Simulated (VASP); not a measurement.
# Si4Cl in VASP: further runs, part 2 of 2

VASP 6.6.1. Earlier steps stand in the parts before.

## 5. Single point, PBE

This run uses another cell than the first one, of 18.19 Å³/atom.

The input, INCAR:

```
SYSTEM = Si4Cl
ALGO = Normal
EDIFF = 1E-6
ENCUT = 500
GGA = PE
GGA_COMPAT = .False.
ISIF = 2
ISMEAR = 0
LASPH = .True.
LCHARG = .True.
LELF = .True.
LREAL = .False.
LVHAR = .True.
LWAVE = .False.
NBANDS = 20
NELM = 120
PREC = Accurate
SIGMA = 0.2
```

The input, KPOINTS:

```
k-points
0
Gamma
  4 4 4
  0 0 0
```

The input, POSCAR:

```
Si4Cl
1.0
   -2.5190734767      3.7370075763      2.4146962065
    2.5190734767     -3.7370075763      2.4146962065
    2.5190734767      3.7370075763     -2.4146962065
Si Cl
4 1
Direct
    0.6800370876      0.7497529713      0.4297900589
    0.6800370876      0.2502470287      0.9302841163
    0.3199629124      0.7497529713      0.0697158837
    0.3199629124      0.2502470287      0.5702099411
    0.0000000000      0.0000000000      0.0000000000
```

Potentials or basis: VASP PAW PBE potentials, release 64 (Si, Cl).

On the command line:

```sh
> cat potpaw_PBE.64/Si/POTCAR potpaw_PBE.64/Cl/POTCAR > POTCAR
> mpirun -np 1 vasp_std > vasp.out
```

OUTCAR:

```text
SYSTEM = Si4Cl
   EDIFF = 1E-6
   ENCUT = 500
   GGA = PE
   ISIF = 2
   ISMEAR = 0
   LASPH = .True.
   LREAL = .False.
   NELM = 120
   PREC = Accurate

 ion  position               nearest neighbor table
   1  0.680  0.750  0.430-   2 2.52   2 2.52   4 2.63   4 2.63   3 2.69   5 2.70
   2  0.680  0.250  0.930-   1 2.52   1 2.52   3 2.63   3 2.63   4 2.69   5 2.70
   3  0.320  0.750  0.070-   4 2.52   4 2.52   2 2.63   2 2.63   1 2.69   5 2.70
   4  0.320  0.250  0.570-   3 2.52   3 2.52   1 2.63   1 2.63   2 2.69   5 2.70
   5  0.000  0.000  0.000-   4 2.70   1 2.70   3 2.70   2 2.70

  LATTYP: Found a body centered orthorhombic cell.
 ALAT       =     4.8293924130
 B/A-ratio  =     1.0432258393
 C/A-ratio  =     1.5476098261

  Lattice vectors:

 A1 = (   2.5190734767,   3.7370075763,  -2.4146962065)
 A2 = (  -2.5190734767,   3.7370075763,   2.4146962065)
 A3 = (   2.5190734767,  -3.7370075763,   2.4146962065)

Analysis of symmetry for initial positions (statically):
=====================================================================
 Subroutine PRICEL returns:
 Original cell was already a primitive cell.

 Routine SETGRP: Setting up the symmetry group for a
 body centered orthorhombic supercell.

 Subroutine GETGRP returns: Found  8 space group operations
 (whereof  8 operations were pure point group operations)
 out of a pool of  8 trial point group operations.

The static configuration has the point symmetry D_2h.

Analysis of symmetry for dynamics (positions and initial velocities):
=====================================================================
 Subroutine PRICEL returns:
 Original cell was already a primitive cell.

 Routine SETGRP: Setting up the symmetry group for a
 body centered orthorhombic supercell.

 Subroutine GETGRP returns: Found  8 space group operations
 (whereof  8 operations were pure point group operations)
 out of a pool of  8 trial point group operations.

The dynamic configuration has the point symmetry D_2h.

 Subroutine INISYM returns: Found  8 space group operations
 (whereof  8 operations are pure point group operations),
 and found     1 'primitive' translations

----------------------------------------------------------------------------------------

                                     Primitive cell

  volume of cell :      90.9258

  direct lattice vectors                    reciprocal lattice vectors
    -2.519073477  3.737007576  2.414696206     0.000000000  0.133796892  0.207065385
     2.519073477 -3.737007576  2.414696206     0.198485675  0.000000000  0.207065385
     2.519073477  3.737007576 -2.414696206     0.198485675  0.133796892  0.000000000

  length of vectors
     5.112896887  5.112896887  5.112896887     0.246531300  0.286832071  0.239370365

  position of ions in fractional coordinates (direct lattice)
     0.680037088  0.749752971  0.429790059
     0.680037088  0.250247029  0.930284116
     0.319962912  0.749752971  0.069715884
     0.319962912  0.250247029  0.570209941
     0.000000000  0.000000000  0.000000000

  ion indices of the primitive-cell ions
   primitive index   ion index
                 1           1
                 2           2
[... 27 lines left out ...]

 Found     18 irreducible k-points:

 Following reciprocal coordinates:
            Coordinates               Weight
  0.000000  0.000000  0.000000      1.000000
  0.250000  0.000000  0.000000      4.000000
  0.500000  0.000000  0.000000      2.000000
  0.000000  0.250000  0.000000      4.000000
  0.250000  0.250000  0.000000      8.000000
  0.500000  0.250000  0.000000      8.000000
[... 10 lines left out ...]
 -0.250000 -0.250000  0.250000      2.000000
  0.500000  0.500000  0.500000      1.000000
   k-points           NKPTS =     18   k-points in BZ     NKDIM =     18   number of bands    NBANDS=     20
   number of dos      NEDOS =    301   number of ions     NIONS =      5
   total plane-waves  NPLWV =  64000
   dimension x,y,z NGX =    40 NGY =   40 NGZ =   40
   dimension x,y,z NGXF=    80 NGYF=   80 NGZF=   80
   ions per type =               4   1
   NGX,Y,Z   is equivalent  to a cutoff of  13.01, 13.01, 13.01 a.u.
   NGXF,Y,Z  is equivalent  to a cutoff of  26.01, 26.01, 26.01 a.u.
 SYSTEM =  Si4Cl
   PREC   = accura    normal or accurate (medium, high low for compatibility)
   ISTART =      0    job   : 0-new  1-cont  2-samecut
   ICHARG =      2    charge: 1-file 2-atom 10-const
   ISPIN  =      1    spin polarized calculation?
   LNONCOLLINEAR =      F non collinear calculations
   LSORBIT =      F    spin-orbit coupling
   LASPH  =      T    aspherical Exc in radial PAW
   ENCUT  =  500.0 eV  36.75 Ry    6.06 a.u.   9.32  9.32  9.32*2*pi/ulx,y,z
   NELM   =    120;   NELMIN=  2; NELMDL= -5     # of ELM steps
   EDIFF  = 0.1E-05   stopping-criterion for ELM
   LREAL  =      F    real-space projection
   EDIFFG = 0.1E-04   stopping-criterion for IOM
   NSW    =      0    number of steps for IOM
   IBRION =     -1    ionic relax: 0-MD 1-quasi-New 2-CG
   NFREE  =      0    steps in history (QN), initial steepest desc. (CG)
   ISIF   =      2    stress and relaxation
   ISYM   =      2    0-nonsym 1-usesym 2-fastsym
   POTIM  = 0.5000    time-step for ionic-motion
   TEBEG  =    0.0;   TEEND  =   0.0 temperature during run
   PSTRESS=    0.0 pullay stress
   NELECT =      23.0000    total number of electrons
   NUPDOWN=      -1.0000    fix difference up-down
   EMIN   =  10.00;   EMAX   =-10.00  energy-range for DOS
   EFERMI =   0.00;   METHOD = LEGACY
   ISMEAR =     0;   SIGMA  =   0.20  broadening in eV -4-tet -1-fermi 0-gaus
   EFERMI_NEDOS =   21; number of points for ismear=-14 and -15
   IALGO  =     38    algorithm
   IMIX   =      4    mixing-type and parameters
     AMIX     =   0.40;   BMIX     =  1.00
     AMIX_MAG =   1.60;   BMIX_MAG =  1.00
  volume/ion in A,a.u.               =      18.19       122.72
  Fermi-wavevector in a.u.,A,eV,Ry     =   1.035353  1.956533 14.584838  1.071955
  Thomas-Fermi vector in A             =   2.169692
   LORBIT       =      0    0 simple, 1 ext, 2 COOP (PROOUT), +10 PAW based schemes
   GGA     = PE    functional components
   LHFCALC =     F    Hartree Fock is set to
   AEXX    =    0.0000 exact exchange contribution
   IVDW    =     0    specifies the selected vdW correction
   LEPSILON=     F    determine dielectric tensor
   LRPA    =     F    only Hartree local field effects (RPA)
 non-spin polarized calculation
 Gauss-broadening in eV      SIGMA  =   0.20
  energy-cutoff  :      500.00
  volume of cell :       90.93
 maximum number of plane-waves:      2321
 NGX is ok and might be reduce to    40

 number of electron      23.0000000 magnetization

 Free energy of the ion-electron system (eV)
  ---------------------------------------------------
  ext. energy  EPLUGINS =         0.00000000
  ---------------------------------------------------
  free energy    TOTEN  =       -21.39512225 eV

  energy without entropy =      -21.33611004  energy(sigma->0) =      -21.36561614

 E-fermi :   6.7108     XC(G=0): -10.0464

 val. band max:        6.6805820661   @ k =   0.5000   0.2500   0.0000
 cond. band min:       6.7264955665   @ k =   0.5000   0.5000   0.5000
 fundamental gap:      0.0459135005
 Fermi energy:         6.7108248399

 k-point     1 :       0.0000    0.0000    0.0000
  band No.  band energies     occupation
      1     -10.0251      2.00000
      2      -3.8065      2.00000
      3      -0.2551      2.00000
      4       1.2940      2.00000
      5       1.3755      2.00000
      6       1.5445      2.00000
[... 403 lines left out ...]
     19      11.3930      0.00000
     20      11.8386      0.00000

------------------------ aborting loop because EDIFF is reached ----------------------------------------

  FORCE on cell =-STRESS in cart. coord.  units (eV):
  Direction    XX          YY          ZZ          XY          YZ          ZX
  --------------------------------------------------------------------------------------
  -------------------------------------------------------------------------------------
  Total        0.0112936      0.1175534     -0.4534837      0.0000000      0.0000000      0.0000000
  in kB        0.1990019      2.0713745     -7.9907030      0.0000000      0.0000000      0.0000000
  external PRESSURE =      -1.9067756 kB  Pullay stress =       0.0000000 kB

 VOLUME and BASIS-vectors are now :
 -----------------------------------------------------------------------------
  energy-cutoff  :      500.00
  volume of cell :       90.93
      direct lattice vectors                 reciprocal lattice vectors
    -2.519073477  3.737007576  2.414696206     0.000000000  0.133796892  0.207065385
     2.519073477 -3.737007576  2.414696206     0.198485675  0.000000000  0.207065385
     2.519073477  3.737007576 -2.414696206     0.198485675  0.133796892  0.000000000

 POSITION                                       TOTAL-FORCE (eV/Angst)
 -----------------------------------------------------------------------------------
      1.25829      1.34560      2.41470         0.011121     -0.060363     -0.000000
      1.26078      5.08261      0.00000        -0.011121     -0.060363     -0.000000
      1.25829     -1.34560      2.41470         0.011121      0.060363      0.000000
      1.26078      2.39141      0.00000        -0.011121      0.060363      0.000000
      0.00000      0.00000      0.00000        -0.000000      0.000000     -0.000000
 -----------------------------------------------------------------------------------
    total drift:                                0.000000      0.000000      0.000000

  FREE ENERGIE OF THE ION-ELECTRON SYSTEM (eV)
  ---------------------------------------------------
  free  energy   TOTEN  =       -21.3951222480 eV

  energy  without entropy=      -21.3361100364  energy(sigma->0) =      -21.36561614
```

OSZICAR:

```text
N       E                     dE             d eps       ncg     rms          rms(c)
DAV:   1     0.562199352563E+02    0.56220E+02   -0.87547E+03   720   0.911E+02
DAV:   2    -0.167445178737E+02   -0.72964E+02   -0.70008E+02   968   0.142E+02
DAV:   3    -0.214464590837E+02   -0.47019E+01   -0.45831E+01   928   0.325E+01
DAV:   4    -0.215063292443E+02   -0.59870E-01   -0.59800E-01   892   0.453E+00
DAV:   5    -0.215072487525E+02   -0.91951E-03   -0.91946E-03   916   0.550E-01    0.102E+01
DAV:   6    -0.214269538505E+02    0.80295E-01   -0.43063E-02   876   0.121E+00    0.611E+00
DAV:   7    -0.213935263443E+02    0.33428E-01   -0.86009E-02   860   0.148E+00    0.515E-01
DAV:   8    -0.213946010859E+02   -0.10747E-02   -0.76152E-03   820   0.493E-01    0.254E-01
DAV:   9    -0.213950073910E+02   -0.40631E-03   -0.10777E-03   872   0.166E-01    0.110E-01
DAV:  10    -0.213950571034E+02   -0.49712E-04   -0.87237E-05   880   0.538E-02    0.400E-02
DAV:  11    -0.213951217504E+02   -0.64647E-04   -0.83809E-05   800   0.435E-02    0.181E-02
DAV:  12    -0.213951222480E+02   -0.49757E-06   -0.43795E-06   896   0.115E-02
   1 F= -.21395122E+02 E0= -.21365616E+02  d E =-.590122E-01
```

It took 28 s on 1 thread of Intel Xeon 8481C, shared host; peak memory 0.23 GiB.

What came out:

| Property | Result |
| --- | --- |
| Free energy | -21.3951 eV |
| Pressure | -0.2 GPa |
| Largest force | 0.061 eV/Å |
| Band gap on the k mesh | zero (an odd number of electrons rules out a gap without spin polarisation) |

Forces on the atoms (eV/Å):
```
Si   0.011 -0.060  0.000
Si  -0.011 -0.060  0.000
Si   0.011  0.060  0.000
Si  -0.011  0.060  0.000
Cl   0.000  0.000  0.000
```

Stress tensor (GPa, compression positive):
```
 0.02  0.00  0.00
 0.00  0.21  0.00
 0.00  0.00 -0.80
```

Levels at points of the mesh, in eV from the Fermi level:
| k point | band 9 | band 10 | band 11 | band 12 | band 13 | band 14 |
| --- | --- | --- | --- | --- | --- | --- |
| (0.00, 0.00, 0.00) | -3.04 | -2.92 | -2.74 | -2.46 | -1.02 | 2.23 |
| (0.50, 0.00, 0.00) | -2.83 | -2.08 | -0.65 | -0.55 | -0.28 | 2.95 |
| (0.00, 0.50, 0.00) | -1.98 | -1.07 | 0.84 | 0.98 | 1.61 | 1.69 |
| (0.50, 0.50, 0.00) | -3.09 | -1.08 | -0.68 | 0.82 | 1.10 | 1.86 |
| (0.50, 0.50, 0.50) | -1.43 | -1.13 | -0.49 | 0.02 | 0.92 | 1.17 |

Caveat: the k points lie up to 0.39 Å⁻¹ apart, too coarse for converged energies and pressures of a metal; an odd number of electrons without spin polarisation forces a metal; a magnetic or distorted state may lie lower.

## 6. Summary

```tsv
cell	k mesh	gap on the mesh (eV)	pressure (GPa)	largest force (eV/Å)
a = 5.387 Å, angles 138.1, 98.3, 96.4°, 5 atoms, atomic positions A	5 × 5 × 5	none	0.2	0.09
a = 5.117 Å, angles 121.0, 85.7, 124.1°, 5 atoms, atomic positions B	4 × 4 × 4	none	0.0	0.05
a = 7.024, b = 7.167, c = 3.898 Å, 10 atoms, atomic positions C	3 × 3 × 4	none	-0.1	0.02
a = 5.113 Å, angles 121.0, 86.1, 123.6°, 5 atoms, atomic positions D	4 × 4 × 4	none	-0.2	0.06
```

Alike in all rows: task single point; level PBE; potentials or basis VASP PAW PBE potentials, release 64 (Si, Cl); no spin polarisation; cutoff (eV) 500; smearing gaussian 0.2 eV.

Caveats: all runs use coarse meshes; an odd number of electrons without spin polarisation forces a metal (at least some runs); a magnetic or distorted state may lie lower (at least some runs).

Absolute energies hang on the potentials; compare differences alone.

The gap in the log of VASP goes by the Fermi energy; the results here count the filled bands.